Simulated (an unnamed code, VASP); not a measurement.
## One calculation of Ba2MgSb2, two programs

File INCAR:

```
PREC     = Accurate       # precision mode
ENCUT    = 600            # plane-wave cutoff, eV
EDIFF    = 1E-6           # SCF threshold, eV
ISMEAR   = 0              # smearing method
SIGMA    = 0.1            # smearing width, eV
LREAL    = False          # projectors in reciprocal space
LASPH    = True           # aspherical terms in the spheres
NELM     = 80             # most SCF steps
ALGO     = Normal         # electronic algorithm
ISIF     = 3              # what is computed and relaxed
LWAVE    = False          # write WAVECAR
LCHARG   = False          # write CHGCAR
GGA      = PE             # functional
IBRION   = 2              # ionic algorithm
NSW      = 90             # ionic steps
EDIFFG   = -0.04          # ionic threshold
```

File KPOINTS:

```
regular mesh
0
Gamma
  6 6 2
```

The input POSCAR:

```
Ba2MgSb2
1.0
    4.9665912916      0.0000000000      0.0000000000
   -2.4832956459      4.3011942287      0.0000000000
    0.0000000000      0.0000000000      7.7914483228
Ba Mg Sb
2 1 2
Direct
    0.3333333333      0.6666666667      0.6444000000
    0.6666666667      0.3333333333      0.3556000000
    0.0000000000      0.0000000000      0.0000000000
    0.3333333333      0.6666666667      0.2599000000
    0.6666666667      0.3333333333      0.7401000000
```

Input for the unnamed code:

```yaml
crystal:
  lattice:
    - [4.9665912916, 0.0, 0.0]
    - [-2.4832956459, 4.3011942287, 0.0]
    - [0.0, 0.0, 7.7914483228]
  atoms:
    - { symbol: Ba, position: [0.3333333333, 0.6666666667, 0.6444] }
    - { symbol: Ba, position: [0.6666666667, 0.3333333333, 0.3556] }
    - { symbol: Mg, position: [0.0, 0.0, 0.0] }
    - { symbol: Sb, position: [0.3333333333, 0.6666666667, 0.2599] }
    - { symbol: Sb, position: [0.6666666667, 0.3333333333, 0.7401] }
basis:
  ecutwfc: 420
kpoints:
  mp_grid: { grid: [6, 6, 2] }
hamiltonian:
  xc: pbe
scf:
  occupations: { method: gaussian, width: 0.1 }
  lower_state_search: "off"
output:
  forces: true
  stress: true
  eigenvalues: true
relax:
  adjacent_minimum: "off"
  f_tol: 0.04
  max_steps: 70
  cell: { stress_tol: 0.4 }
```

Alike in both runs: task relaxation of cell and atoms; functional PBE; k mesh 6 × 6 × 2; occupations gaussian, width 0.1 eV; no spin polarisation.

|  | VASP | unnamed code |
| --- | --- | --- |
| version | VASP 6.6.1 | unnamed code |
| potentials or method | VASP PAW PBE potentials, release 64 (Ba_sv, Mg, Sb), cutoff 600 eV | scalar-relativistic, plane waves, PAW |
| valence electrons in the cell | 32 | 60 |

The unnamed code gave:

```
gap on the k mesh at the Fermi level, each at its own relaxed structure (eV) : none
relaxed volume (Å³/atom)                                                     : 39.77
relaxed cell length with the largest relative difference (Å)                 : 5.602
```

Q: Estimate VASP's values.

A: gap on the k mesh at the Fermi level, each at its own relaxed structure (eV): none; relaxed volume (Å³/atom): 40.03; relaxed cell length with the largest relative difference (Å): 5.618.

A gap of «none» marks a metal or a gap that the smearing closes. VASP's potentials hold 32 valence electrons a cell and the unnamed code's 60, so a difference there can come from the potentials and not from the codes.

The k mesh is coarse, so the values compare programs but aren't converged. Spin-orbit coupling is off throughout. Noted on VASP's run: the volume moved by over 15 %.

Cost of the runs:

|  | unnamed code | VASP |
| --- | --- | --- |
| wall time | 54 s | not given |
| run on | 1 thread | 1 core |
| processor | Arm Neoverse V1 | Intel Xeon Platinum 8488C (Sapphire Rapids) |
| launch command | `dft run input.yaml --threads 1 --pin off --max-ram 2560MiB --backend cpu --events-out ev --progress --plain --runs-dir out` | `mpirun -np 1 vasp_std > vasp.out` |

Each run was timed once on a shared host, so it is rough. The unnamed code's time covers its whole relaxation, of 8 steps. The unnamed code was a development build. These times show the scale of the cost.
